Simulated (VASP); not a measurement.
Input of a VASP 6.6.1 run:

Contents of INCAR:

```
SYSTEM = Be2S5
ALGO = Normal ; EDIFF = 1E-6
ENCUT = 600 ; GGA = PE
GGA_COMPAT = .False. ; ISIF = 2
ISMEAR = 0 ; LASPH = .True.
LCHARG = .False. ; LREAL = .False.
LWAVE = .False. ; NBANDS = 26
NELM = 120 ; PREC = Accurate
SIGMA = 0.2
```

File KPOINTS:

```
k-points
0
Gamma
  4 4 4
  0 0 0
```

File POSCAR:

```
Be2S5
1.0
    2.1546171196      1.2439687740      8.0266821889
   -2.1546171196      1.2439687740      8.0266821889
    0.0000000000     -2.4879375480      8.0266821889
Be S
2 5
Direct
    0.0822130442      0.0822130442      0.0822130442
    0.9177869558      0.9177869558      0.9177869558
    0.5000000000      0.5000000000      0.5000000000
    0.1671923717      0.1671923717      0.1671923717
    0.8328076283      0.8328076283      0.8328076283
    0.4010070161      0.4010070161      0.4010070161
    0.5989929839      0.5989929839      0.5989929839
```

Potentials or basis: VASP PAW PBE potentials, release 64 (Be, S).

The run is started by

```console
$ cat potpaw_PBE.64/Be/POTCAR potpaw_PBE.64/S/POTCAR > POTCAR
$ mpirun -np 1 vasp_std > vasp.out
```

Estimate the largest force.

0.032 eV/Å.

Estimate the pressure.

0.0 GPa.

Estimate the band gap on the k mesh.

zero (bands 17 and 18 overlap by 0.27 eV).

Stress tensor (GPa, compression positive):
```
-0.19  0.00  0.00
 0.00 -0.19  0.00
 0.00  0.00  0.51
```

Caveat: the k points lie up to 0.43 Å⁻¹ apart; semilocal functionals underestimate gaps, and a narrow one can read as zero.

Timing: the PBE single point behind this (7 atoms in its input) took 6.7 min on one MPI rank of Intel Xeon (Emerald Rapids). The host was shared with other jobs.
